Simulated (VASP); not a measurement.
Write the native input for VASP 6.6.1 that does the following.

* Task: relaxation of volume and atoms at fixed shape
* Functional: PBEsol
* Potentials or basis: VASP PAW PBE potentials, release 64 (Sb)
* Cutoff: 500 eV
* k mesh: 7 × 7 × 7
* Occupations: fermi-dirac, width 0.1 eV
* Spin: no spin polarisation
* Dipole correction: no
* Further INCAR settings: ALGO = Normal; EDIFF = 1e-07; IBRION = 2; EDIFFG = -0.01; NSW = 50; ISIF = 8

The structure of Sb lies in POSCAR:

```
Sb
1.0
    2.1542000000      1.2437280000      3.7580000000
   -2.1542000000      1.2437280000      3.7580000000
    0.0000000000     -2.4874560000      3.7580000000
Sb
2
Direct
    0.2334900000      0.2334900000      0.2334900000
    0.7665100000      0.7665100000      0.7665100000
```

These files were run (other wordings do the same):

INCAR

```
SYSTEM = Sb
PREC = Accurate
ENCUT = 500
EDIFF = 1E-7
ISMEAR = -1
SIGMA = 0.1
LREAL = .False.
LASPH = .True.
NELM = 120
ALGO = Normal
ISIF = 8
LWAVE = .False.
LCHARG = .False.
GGA = PS
IBRION = 2
NSW = 50
EDIFFG = -0.01
GGA_COMPAT = .False.
NELMIN = 4
```

KPOINTS

```
Automatic mesh
0
Gamma
  7 7 7
  0 0 0
```

Potentials or basis: VASP PAW PBE potentials, release 64 (Sb).

Launch:

```sh
$ cat potpaw_PBE.64/Sb/POTCAR > POTCAR
$ mpirun -np 1 vasp_std > vasp.out
```

It gave:

```
Relaxed volume                        : 30.03 Å³/atom
Relaxed cell                          : a = 4.498 Å, b = 4.498 Å, c = 4.498 Å, α = 57.11°, β = 57.11°, γ = 57.11°
Space group after relaxing (to 0.1 Å) : R-3m (No. 166)
Energy gained by relaxing             : 1.6 meV/atom
Ionic steps                           : 5
Pressure after relaxing               : 0.0 GPa
Largest force after relaxing          : 0.005 eV/Å
```

Caveat: the PAW data sets were made with another functional, which shifts forces and pressure a little.

Run time: 65 s on 1 thread of Intel(R) Xeon(R) Processor (Emerald Rapids) (shared host), peak memory 0.21 GiB.
